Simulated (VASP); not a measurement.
Runs of VASP 6.6.1 on MgO. Symmetry: Fm-3m, No. 225, cubic system. Conventional cell: a = 4.204 Å, b = 4.204 Å, c = 4.204 Å, α = 90.00°, β = 90.00°, γ = 90.00°. Within 2.8 Å of Mg (site symmetry m-3m) lie 6 O at 2.10 Å. Within 2.8 Å of O (site symmetry m-3m) lie 6 Mg at 2.10 Å. 

```tsv
level	k mesh	grid for exact exchange (PRECFOCK)	share of exact exchange	gap on the mesh (eV)	pressure (GPa)
PBE	10 × 10 × 10	-	-	4.78	4.9
PBE	8 × 8 × 8	-	-	4.78	4.9
r2SCAN	8 × 8 × 8	-	-	5.66	-1.1
PBE0	8 × 8 × 8	Normal	0.25	(a)	-0.6
```

Alike in all rows: no spin polarisation; cell a = 2.973 Å, angles 60.0°, 2 atoms; smearing gaussian 0.01 eV.

**Question.** Estimate the missing entries.

**Answer.** (a) 7.24.

Caveats: the cell stands under pressure (at least some runs); the PAW data sets were made with another functional, which shifts forces and pressure a little (at least some runs).

Wall times with 2 atoms in the input: PBE single point (2 runs), 7.3 to 9.4 s each; r2SCAN single point, 24 s; PBE0 single point, 37 min. They ran on one MPI rank of Intel Xeon Platinum 8488C (Sapphire Rapids). Each time covers all that its run computed. The hosts were shared with other jobs.
